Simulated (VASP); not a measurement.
The system is CdTe.

```xyz
2
Lattice="0.0000 3.2799 3.2799 3.2799 0.0000 3.2799 3.2799 3.2799 0.0000" Properties=species:S:1:pos:R:3 pbc="T T T"
Cd    0.0000    0.0000    0.0000
Te    1.6400    1.6400    1.6400
```

Base run:

```yaml
Program: VASP 6.6.1
Functional: r2SCAN
Potentials_or_basis: VASP PAW PBE potentials, release 64 (Cd, Te)
Cutoff: 550 eV
k_mesh: 4 × 4 × 4
Occupations: gaussian, width 0.01 eV
Spin: no spin polarisation
```

Its results: band gap on the k mesh 1.15 eV, direct; pressure 0.2 GPa.

**Question.** The run is repeated on the same cell with these changes: functional from r2SCAN to LDA; potentials or basis from VASP PAW PBE potentials, release 64 (Cd, Te) to VASP PAW LDA potentials, release 64 (Cd, Te); cutoff from 550 eV to 500 eV. What comes out?

**Answer.** Band gap on the k mesh 0.42 eV, direct; pressure -2.3 GPa.

Caveats: spin-orbit coupling is left out, which moves the levels of the heavy elements; the PAW data sets were made with another functional, which shifts forces and pressure a little (some runs).

Wall times with 2 atoms in the input: LDA single point, 14 s; r2SCAN single point, 89 s. They ran on one MPI rank of Intel Xeon 8259CL. Launch command: `mpirun -np 1 vasp_std > vasp.out`. The times give a sense of scale, and aren't a controlled comparison. The hosts were shared with other jobs.
